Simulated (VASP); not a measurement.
# Pd (I4/mmm) in VASP: further runs

The runs below take Pd through electric field gradients, with LDA.

Program: VASP 6.6.1. These are calculated values, not measurements. Logs are shortened: lines on timing, memory, paths and dates and some standing lists are left out, and cuts for length are marked.

### 1 The cell of the first run

It takes space group I4/mmm (No. 139, tetragonal). Conventional cell: a = 2.778 Å, b = 2.778 Å, c = 3.890 Å, α = 90.00°, β = 90.00°, γ = 90.00°. Within 3.6 Å of Pd (site symmetry 4/mmm) lie 12 Pd at 2.76 to 2.78 Å.

### 2 Electric field gradients, LDA (equal xx and yy strain of +1 %)

Contents of INCAR:

```
SYSTEM = Pd
  ALGO = Normal
  EDIFF = 1E-8
  ENCUT = 400
  GGA = CA
  GGA_COMPAT = .False.
  ISIF = 2
  ISMEAR = -1
  LASPH = .True.
  LCHARG = .False.
  LEFG = .True.
  LREAL = .False.
  LWAVE = .False.
  NBANDS = 11
  NELM = 120
  PREC = Accurate
  SIGMA = 0.05
```

Contents of KPOINTS:

```
k-points
0
Gamma
  18 18 18
  0 0 0
```

Contents of POSCAR:

```
Pd
1.0
    0.0000000000      1.9643490000      1.9449000000
    1.9643490000      0.0000000000      1.9449000000
    1.9643490000      1.9643490000      0.0000000000
Pd
1
Direct
    0.0000000000      0.0000000000      0.0000000000
```

Potentials or basis: VASP PAW LDA potentials, release 64 (Pd).

Command:

```sh
$ cat potpaw_LDA.64/Pd/POTCAR > POTCAR
$ mpirun -np 1 vasp_std > vasp.out
```

OUTCAR:

```text
SYSTEM = Pd
   EDIFF = 1E-8
   ENCUT = 400
   GGA = CA
   ISIF = 2
   ISMEAR = -1
   LASPH = .True.
   LREAL = .False.
   NELM = 120
   PREC = Accurate

 ion  position               nearest neighbor table
   1  0.000  0.000  0.000-

  LATTYP: Found a body centered tetragonal cell.
 ALAT       =     2.7780089970
 C/A-ratio  =     1.4002114479

  Lattice vectors:

 A1 = (   0.0000000000,  -1.9643490000,  -1.9449000000)
 A2 = (   0.0000000000,   1.9643490000,  -1.9449000000)
 A3 = (   1.9643490000,   0.0000000000,   1.9449000000)

Analysis of symmetry for initial positions (statically):
=====================================================================
 Subroutine PRICEL returns:
 Original cell was already a primitive cell.

 Routine SETGRP: Setting up the symmetry group for a
 body centered tetragonal supercell.

 Subroutine GETGRP returns: Found 16 space group operations
 (whereof 16 operations were pure point group operations)
 out of a pool of 16 trial point group operations.

The static configuration has the point symmetry D_4h.

Analysis of symmetry for dynamics (positions and initial velocities):
=====================================================================
 Subroutine PRICEL returns:
 Original cell was already a primitive cell.

 Routine SETGRP: Setting up the symmetry group for a
 body centered tetragonal supercell.

 Subroutine GETGRP returns: Found 16 space group operations
 (whereof 16 operations were pure point group operations)
 out of a pool of 16 trial point group operations.

The dynamic configuration has the point symmetry D_4h.

 Subroutine INISYM returns: Found 16 space group operations
 (whereof 16 operations are pure point group operations),
 and found     1 'primitive' translations

----------------------------------------------------------------------------------------

                                     Primitive cell

  volume of cell :      15.0094

  direct lattice vectors                    reciprocal lattice vectors
     0.000000000  1.964349000  1.944900000    -0.254537254  0.254537254  0.257082626
     1.964349000  0.000000000  1.944900000     0.254537254 -0.254537254  0.257082626
     1.964349000  1.964349000  0.000000000     0.254537254  0.254537254 -0.257082626

  length of vectors
     2.764290687  2.764290687  2.778008997     0.442345910  0.442345910  0.442345910
[... 125 lines left out ...]
  free energy    TOTEN  =        -6.47580013 eV

  energy without entropy =       -6.45720785  energy(sigma->0) =       -6.46650399

 E-fermi :   9.2994     XC(G=0): -13.4111

 val. band max:        9.2985355541   @ k =   0.3889   0.0556   0.0000
 cond. band min:       9.2998111378   @ k =  -0.3889   0.3889   0.0556
 fundamental gap:      0.0012755836
 Fermi energy:         9.2993757253

 k-point     1 :       0.0000    0.0000    0.0000
  band No.  band energies     occupation
      1       2.1928      2.00000
      2       6.4730      2.00000
      3       6.4730      2.00000
      4       6.5653      2.00000
      5       8.0554      2.00000
      6       8.1513      2.00000
      7      26.4234      0.00000
      8      30.9633      0.00000
      9      30.9633      0.00000
     10      31.1894      0.00000
     11      35.1387      0.00000
[... 309 lines left out ...]
 k-point    24 :      -0.2222    0.0556    0.0000
  band No.  band energies     occupation
      1       3.8912      2.00000
      2       6.2763      2.00000
      3       6.8235      2.00000
      4       6.8678      2.00000
      5       7.9654      2.00000
      6       8.5112      2.00000
      7      24.0342      0.00000
      8      27.4639      0.00000
      9      31.2054      0.00000
     10      33.5717      0.00000
     11      33.8865      0.00000

 [... further k-points ...]

------------------------ aborting loop because EDIFF is reached ----------------------------------------

  FORCE on cell =-STRESS in cart. coord.  units (eV):
  Direction    XX          YY          ZZ          XY          YZ          ZX
  --------------------------------------------------------------------------------------
  -------------------------------------------------------------------------------------
  Total       -1.1055877     -1.1055877     -1.0556758      0.0000000      0.0000000      0.0000000
  in kB     -118.0155469   -118.0155469   -112.6877113      0.0000000      0.0000000      0.0000000
  external PRESSURE =    -116.2396017 kB  Pullay stress =       0.0000000 kB

 VOLUME and BASIS-vectors are now :
 -----------------------------------------------------------------------------
  energy-cutoff  :      400.00
  volume of cell :       15.01
      direct lattice vectors                 reciprocal lattice vectors
     0.000000000  1.964349000  1.944900000    -0.254537254  0.254537254  0.257082626
     1.964349000  0.000000000  1.944900000     0.254537254 -0.254537254  0.257082626
     1.964349000  1.964349000  0.000000000     0.254537254  0.254537254 -0.257082626

 POSITION                                       TOTAL-FORCE (eV/Angst)
 -----------------------------------------------------------------------------------
      0.00000      0.00000      0.00000        -0.000000      0.000000      0.000000
 -----------------------------------------------------------------------------------
    total drift:                                0.000000      0.000000      0.000000

  FREE ENERGIE OF THE ION-ELECTRON SYSTEM (eV)
  ---------------------------------------------------
  free  energy   TOTEN  =        -6.4758001344 eV

  energy  without entropy=       -6.4572078453  energy(sigma->0) =       -6.46650399

 Electric field gradients (V/A^2)
---------------------------------------------------------------------
 ion       V_xx      V_yy      V_zz      V_xy      V_xz      V_yz
---------------------------------------------------------------------
   1      -0.534    -0.534     1.068     0.000     0.001     0.001
---------------------------------------------------------------------

 Electric field gradients after diagonalization (V/A^2)
 (convention: |V_zz| > |V_xx| > |V_yy|)
----------------------------------------------------------------------
 ion       V_xx      V_yy      V_zz     asymmetry (V_yy - V_xx)/ V_zz
----------------------------------------------------------------------
   1      -0.534    -0.534     1.068       0.000
----------------------------------------------------------------------

           NMR quadrupolar parameters

 Cq : quadrupolar parameter    Cq=e*Q*V_zz/h
 eta: asymmetry parameters     (V_yy - V_xx)/ V_zz
 Q  : nuclear electric quadrupole moment in mb (millibarn)
----------------------------------------------------------------------
 ion       Cq(MHz)       eta       Q (mb)
----------------------------------------------------------------------
   1       0.003       0.000       1.000
----------------------------------------------------------------------
```

OSZICAR:

```text
N       E                     dE             d eps       ncg     rms          rms(c)
DAV:   1     0.335884787686E+02    0.33588E+02   -0.43477E+03 10744   0.678E+02
DAV:   2    -0.635458501486E+01   -0.39943E+02   -0.38653E+02 12013   0.160E+02
DAV:   3    -0.681082990996E+01   -0.45624E+00   -0.45453E+00 12521   0.183E+01
DAV:   4    -0.681300610621E+01   -0.21762E-02   -0.21759E-02 12942   0.133E+00
DAV:   5    -0.681303044266E+01   -0.24336E-04   -0.24337E-04 13979   0.124E-01    0.774E+00
DAV:   6    -0.649059473592E+01    0.32244E+00   -0.14344E+00 13002   0.950E+00    0.360E+00
DAV:   7    -0.648056802697E+01    0.10027E-01   -0.22735E-02 13707   0.842E-01    0.194E+00
DAV:   8    -0.647581324291E+01    0.47548E-02   -0.14238E-03 13151   0.365E-01    0.708E-02
DAV:   9    -0.647579720904E+01    0.16034E-04   -0.13547E-04 15008   0.948E-02    0.137E-02
DAV:  10    -0.647580022769E+01   -0.30186E-05   -0.27827E-06 13053   0.162E-02    0.845E-03
DAV:  11    -0.647580013241E+01    0.95278E-07   -0.43215E-08 14443   0.188E-03    0.116E-03
DAV:  12    -0.647580013444E+01   -0.20329E-08   -0.11246E-09  9160   0.259E-04
   1 F= -.64758001E+01 E0= -.64665040E+01  d E =-.185923E-01
```

stdout:

```text
POSCAR found type information on POSCAR Pd
 POSCAR found :  1 types and       1 ions
 scaLAPACK will be used
 LDA part: xc-table for (Slater(with rela. corr.)+CA(PZ))
 , standard interpolation
 POSCAR, INCAR and KPOINTS ok, starting setup
 FFT: planning ... GRIDC
 FFT: planning ... GRID_SOFT
 FFT: planning ... GRID
 WAVECAR not read
 entering main loop
ion   1
```

Run time: 67 s. Hardware: 1 thread of Intel Xeon 8481C, shared host; peak memory 0.16 GiB.

Results:

```
Free energy                             : -6.4758 eV
Pressure                                : -11.6 GPa
Band gap on the k mesh                  : zero (bands 5 and 6 overlap by 1.53 eV)
Largest electric field gradient by atom : Pd +1.1 V/Å²
```

Stress tensor (GPa, compression positive):
```
-11.80   0.00   0.00
  0.00 -11.80   0.00
  0.00   0.00 -11.27
```

Levels at points of the mesh, in eV from the Fermi level:
```tsv
k point	band 3	band 4	band 5	band 6	band 7	band 8
(0.00, 0.00, 0.00)	-2.83	-2.73	-1.24	-1.15	17.12	21.66
(0.50, 0.00, 0.00)	-2.79	-0.04	0.00	0.98	7.11	16.49
(0.50, 0.50, 0.00)	-0.04	0.28	0.28	3.38	10.71	12.84
(0.50, 0.00, 0.50)	-0.04	0.25	0.31	3.18	10.44	13.00
```

Electric field gradients, principal values (V/Å²):
```tsv
atom	least	middle	greatest (by size)
1 Pd	-0.534	-0.534	1.068
```

Caveat: the cell differs from its parent crystal (equal xx and yy strain of +1 %); the cell stands under tension; without QUAD_EFG the Cq values of the log hold for a quadrupole moment of 1 mb, not for the nuclei.

### 3 Electric field gradients, LDA (zz strain of +2 %)

Contents of INCAR:

```
ALGO = Normal
EDIFF = 1E-8
ENCUT = 400
GGA = CA
GGA_COMPAT = False
ISIF = 2
ISMEAR = -1
LASPH = True
LCHARG = False
LEFG = True
LREAL = False
LWAVE = False
NBANDS = 11
NELM = 120
PREC = Accurate
SIGMA = 0.05
```

Contents of KPOINTS:

```
k-points
0
Gamma
  18 18 18
```

Contents of POSCAR:

```
Pd
1.0
    0.0000000000      1.9449000000      1.9837980000
    1.9449000000      0.0000000000      1.9837980000
    1.9449000000      1.9449000000      0.0000000000
Pd
1
Direct
    0.0000000000      0.0000000000      0.0000000000
```

Potentials or basis: VASP PAW LDA potentials, release 64 (Pd).

Command:

```sh
$ cat potpaw_LDA.64/Pd/POTCAR > POTCAR
$ mpirun -np 1 vasp_std > vasp.out
```

OUTCAR:

```text
EDIFF = 1E-8
   ENCUT = 400
   GGA = CA
   ISIF = 2
   ISMEAR = -1
   LASPH = True
   LREAL = False
   NELM = 120
   PREC = Accurate

 ion  position               nearest neighbor table
   1  0.000  0.000  0.000-

  LATTYP: Found a body centered tetragonal cell.
 ALAT       =     2.7505039575
 C/A-ratio  =     1.4424978336

  Lattice vectors:

 A1 = (  -1.9449000000,   0.0000000000,   1.9837980000)
 A2 = (   1.9449000000,   0.0000000000,   1.9837980000)
 A3 = (   0.0000000000,   1.9449000000,  -1.9837980000)

Analysis of symmetry for initial positions (statically):
=====================================================================
 Subroutine PRICEL returns:
 Original cell was already a primitive cell.

 Routine SETGRP: Setting up the symmetry group for a
 body centered tetragonal supercell.

 Subroutine GETGRP returns: Found 16 space group operations
 (whereof 16 operations were pure point group operations)
 out of a pool of 16 trial point group operations.

The static configuration has the point symmetry D_4h.

Analysis of symmetry for dynamics (positions and initial velocities):
=====================================================================
 Subroutine PRICEL returns:
 Original cell was already a primitive cell.

 Routine SETGRP: Setting up the symmetry group for a
 body centered tetragonal supercell.

 Subroutine GETGRP returns: Found 16 space group operations
 (whereof 16 operations were pure point group operations)
 out of a pool of 16 trial point group operations.

The dynamic configuration has the point symmetry D_4h.

[... 160 lines left out ...]
      7      26.4300      0.00000
      8      30.7464      0.00000
      9      31.1896      0.00000
     10      31.1896      0.00000
     11      35.1409      0.00000
[... 309 lines left out ...]
 k-point    24 :      -0.2222    0.0556    0.0000
  band No.  band energies     occupation
      1       3.9030      2.00000
      2       6.2898      2.00000
      3       6.7496      2.00000
      4       6.9395      2.00000
      5       8.0199      2.00000
      6       8.4683      2.00000
      7      23.9829      0.00000
      8      27.3821      0.00000
      9      31.0959      0.00000
     10      33.6821      0.00000
     11      34.1417      0.00000

 [... further k-points ...]

------------------------ aborting loop because EDIFF is reached ----------------------------------------

  FORCE on cell =-STRESS in cart. coord.  units (eV):
  Direction    XX          YY          ZZ          XY          YZ          ZX
  --------------------------------------------------------------------------------------
  -------------------------------------------------------------------------------------
  Total       -1.0489061     -1.0489061     -1.1587501      0.0000000      0.0000000     -0.0000000
  in kB     -111.9760627   -111.9760627   -123.7024738      0.0000000      0.0000000     -0.0000000
  external PRESSURE =    -115.8848664 kB  Pullay stress =       0.0000000 kB

 VOLUME and BASIS-vectors are now :
 -----------------------------------------------------------------------------
  energy-cutoff  :      400.00
  volume of cell :       15.01
      direct lattice vectors                 reciprocal lattice vectors
     0.000000000  1.944900000  1.983798000    -0.257082626  0.257082626  0.252041791
     1.944900000  0.000000000  1.983798000     0.257082626 -0.257082626  0.252041791
     1.944900000  1.944900000  0.000000000     0.257082626  0.257082626 -0.252041791

 POSITION                                       TOTAL-FORCE (eV/Angst)
 -----------------------------------------------------------------------------------
      0.00000      0.00000      0.00000         0.000000     -0.000000      0.000000
 -----------------------------------------------------------------------------------
    total drift:                                0.000000     -0.000000     -0.000000

  FREE ENERGIE OF THE ION-ELECTRON SYSTEM (eV)
  ---------------------------------------------------
  free  energy   TOTEN  =        -6.4753638126 eV

  energy  without entropy=       -6.4567991170  energy(sigma->0) =       -6.46608146

 Electric field gradients (V/A^2)
---------------------------------------------------------------------
 ion       V_xx      V_yy      V_zz      V_xy      V_xz      V_yz
---------------------------------------------------------------------
   1       1.042     1.042    -2.085     0.001     0.000     0.000
---------------------------------------------------------------------

 Electric field gradients after diagonalization (V/A^2)
 (convention: |V_zz| > |V_xx| > |V_yy|)
----------------------------------------------------------------------
 ion       V_xx      V_yy      V_zz     asymmetry (V_yy - V_xx)/ V_zz
----------------------------------------------------------------------
   1       1.044     1.041    -2.085       0.001
----------------------------------------------------------------------

           NMR quadrupolar parameters

 Cq : quadrupolar parameter    Cq=e*Q*V_zz/h
 eta: asymmetry parameters     (V_yy - V_xx)/ V_zz
 Q  : nuclear electric quadrupole moment in mb (millibarn)
----------------------------------------------------------------------
 ion       Cq(MHz)       eta       Q (mb)
----------------------------------------------------------------------
   1      -0.005       0.001       1.000
----------------------------------------------------------------------
```

OSZICAR:

```text
N       E                     dE             d eps       ncg     rms          rms(c)
DAV:   1     0.330657713619E+02    0.33066E+02   -0.43464E+03 10696   0.676E+02
DAV:   2    -0.635815110513E+01   -0.39424E+02   -0.38018E+02 11986   0.159E+02
DAV:   3    -0.681044013648E+01   -0.45229E+00   -0.45022E+00 12638   0.181E+01
DAV:   4    -0.681248109338E+01   -0.20410E-02   -0.20406E-02 12856   0.129E+00
DAV:   5    -0.681250428515E+01   -0.23192E-04   -0.23190E-04 13948   0.123E-01    0.775E+00
DAV:   6    -0.649011971684E+01    0.32238E+00   -0.14352E+00 13008   0.950E+00    0.360E+00
DAV:   7    -0.648013387808E+01    0.99858E-02   -0.23275E-02 13694   0.854E-01    0.194E+00
DAV:   8    -0.647537874268E+01    0.47551E-02   -0.14482E-03 13175   0.370E-01    0.709E-02
DAV:   9    -0.647536124964E+01    0.17493E-04   -0.15428E-04 15022   0.101E-01    0.150E-02
DAV:  10    -0.647536390112E+01   -0.26515E-05   -0.39598E-06 13084   0.197E-02    0.919E-03
DAV:  11    -0.647536381020E+01    0.90925E-07   -0.60696E-08 14743   0.244E-03    0.172E-03
DAV:  12    -0.647536381264E+01   -0.24374E-08   -0.38001E-09  9330   0.484E-04
   1 F= -.64753638E+01 E0= -.64660815E+01  d E =-.185647E-01
```

stdout:

```text
POSCAR found type information on POSCAR Pd
 POSCAR found :  1 types and       1 ions
 scaLAPACK will be used
 LDA part: xc-table for (Slater(with rela. corr.)+CA(PZ))
 , standard interpolation
 POSCAR, INCAR and KPOINTS ok, starting setup
 FFT: planning ... GRIDC
 FFT: planning ... GRID_SOFT
 FFT: planning ... GRID
 WAVECAR not read
 entering main loop
ion   1
```

Run time: 27 s. Hardware: 1 thread of Intel Xeon 8481C, shared host; peak memory 0.16 GiB.

What came out:

```yaml
Free_energy: -6.4754 eV
Pressure: -11.6 GPa
Band_gap_on_the_k_mesh: zero (bands 5 and 6 overlap by 1.57 eV)
Largest_electric_field_gradient_by_atom: Pd -2.1 V/Å²
```

Levels at points of the mesh, in eV from the Fermi level:
```tsv
k point	band 1	band 2	band 3	band 4	band 5	band 6	band 7	band 8	band 9	band 10
(0.00, 0.00, 0.00)	-7.11	-2.92	-2.73	-2.73	-1.29	-1.10	17.13	21.45	21.89	21.89
(0.50, 0.00, 0.00)	-5.23	-2.92	-2.74	-0.06	0.02	0.98	7.11	16.48	20.55	20.96
(0.50, 0.50, 0.00)	-5.28	-5.02	-0.03	0.27	0.27	3.00	10.18	13.21	13.21	21.49
(0.50, 0.00, 0.50)	-5.28	-5.01	-0.04	0.22	0.35	3.38	10.71	12.80	12.90	21.16
```

Electric field gradients, principal values (V/Å²):
```
atom  least  middle  greatest (by size)
1 Pd  1.041   1.044              -2.085
```

Caveat: the cell differs from its parent crystal (zz strain of +2 %); the cell stands under tension; without QUAD_EFG the Cq values of the log hold for a quadrupole moment of 1 mb, not for the nuclei.
